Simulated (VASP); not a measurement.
TaN:

```
Ta N
1.0
     5.19600    0.00000    0.00000
    -2.59800    4.49987    0.00000
     0.00000    0.00000    2.91100
Ta N
3 3
Direct
  0.33333 0.66667 0.50000
  0.66667 0.33333 0.50000
  0.00000 0.00000 0.00000
  0.39285 0.00000 0.00000
  0.60715 0.60715 0.00000
  0.00000 0.39285 0.00000
```

Base run:

```yaml
Program: VASP 6.6.1
Functional: LDA
Potentials_or_basis: VASP PAW LDA potentials, release 64 (Ta_pv, N)
Cutoff: 600 eV
k_mesh: 5 × 5 × 8
Occupations: fermi-dirac, width 0.1 eV
Spin: no spin polarisation
```

Its results: band gap on the k mesh zero (bands 24 and 25 overlap by 3.08 eV); pressure -8.3 GPa; largest force 0.060 eV/Å.

Task: The run is repeated on the same cell with these changes: k mesh from 5 × 5 × 8 to 2 × 2 × 4. What comes out?

Result: Band gap on the k mesh zero (bands 24 and 25 overlap by 2.79 eV); pressure -7.6 GPa; largest force 0.054 eV/Å.

Caveats: some runs use coarse meshes; spin-orbit coupling is left out, which moves the levels of the heavy elements; the cell stands under tension (at least some runs).

Of two timed runs behind this (LDA single point; inputs of 6 atoms), the shorter took 18 s of wall time and the longer 77 s, on one MPI rank of Intel Xeon 8481C. Launch command: `mpirun -np 1 vasp_std > vasp.out`. The hosts were shared, so the times are rough.
